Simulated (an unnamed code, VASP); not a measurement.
**CrW: VASP beside the unnamed code**

```
Cr W
1.0
     2.69136    0.00000    0.00000
    -1.34568    2.33079    0.00000
     0.00000    0.00000    4.57083
Cr W
1 1
Cartesian
  0.0000 0.0000 0.0000
  0.0000 1.5539 2.2854
```

Alike in both runs: task relaxation of cell and atoms; functional PBE; k mesh 6 × 6 × 4; occupations gaussian, width 0.1 eV; collinear spin.

```csv
,VASP,unnamed code
version,VASP 6.6.1,unnamed code
potentials or method,"VASP PAW PBE potentials, release 64 (Cr_pv, W_sv)","scalar-relativistic, plane waves, PAW"
plane-wave cutoff (eV),500,420
valence electrons in the cell,26,28
```

```tsv
	VASP	unnamed code	unnamed code less VASP
gap on the k mesh at the Fermi level, each at its own relaxed structure (eV)	none	none	-
net moment per atom (μB)	0.95	0.94	-0.011
size of the moment on the site where the two differ most (μB)	1.75	1.71	-0.039
relaxed volume (Å³/atom)	14.75	14.74	-0.013
relaxed length of the cell vector where the two differ most in proportion (Å)	2.757	2.756	-0.0012
```

Site moments also hang on the region over which each program counts them. A gap of «none» marks a metal or a gap that the smearing closes. VASP's potentials hold 26 valence electrons a cell and the unnamed code's 28, so a difference there can come from the potentials and not from the codes.

The k mesh is coarse, so the values compare programs but aren't converged. Neither program's run includes spin-orbit coupling.

How long it took:

|  | VASP | unnamed code |
| --- | --- | --- |
| wall time | not given | 25 s |
| run on | 1 core | 1 thread |
| processor | Intel Xeon 8481C | Intel Xeon Platinum 8259CL (Skylake/Cascade Lake) |
| launch command | `mpirun -np 1 vasp_std > vasp.out` | `dft run input.yaml --threads 1 --pin off --max-ram 2560MiB --backend cpu --events-out ev --progress --plain --runs-dir out` |

Each run was timed once on a shared host, so it is rough. The unnamed code's time covers its whole relaxation, of 4 steps. The unnamed code was a development build.
